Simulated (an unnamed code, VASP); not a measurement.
## ZnGaSiH: VASP beside the unnamed code

```
Zn H Si Ga
1.0
     3.63683    0.00000    0.00000
    -1.81841    3.14959    0.00000
     0.00000    0.00000    5.33566
Zn H Si Ga
1 1 1 1
Cartesian
  0.0000 0.0000 0.3366
  1.8184 1.0499 4.7567
  0.0000 2.0997 1.7995
  1.8184 1.0499 3.1046
```

Alike in both runs: functional PBE; dispersion D3(BJ); k mesh 5 × 5 × 4; occupations gaussian, width 0.2378 eV; no spin polarisation.

The unnamed code relaxed the structure, and its values are those at the end. VASP's run is a single point on that final structure, the one shown.

```csv
,VASP,unnamed code
version,VASP 6.6.1,unnamed code
potentials or method,"VASP PAW PBE potentials, release 64 (Zn, H, Si, Ga_d)",PAW plane waves
plane-wave cutoff (eV),500,420
valence electrons in the cell,30,30
```

```tsv
	VASP	unnamed code	unnamed code less VASP
gap on the k mesh at the Fermi level (eV)	none	none	-
pressure (GPa)	0.0	0.0	-0.01
rms of the force components (eV/Å)	0.003	0.003	-0.0006
```

A gap of «none» marks a metal or a gap that the smearing closes. The unnamed code's warnings: structure snapped to symmetry.

The k mesh is coarse, so the values compare programs but aren't converged.
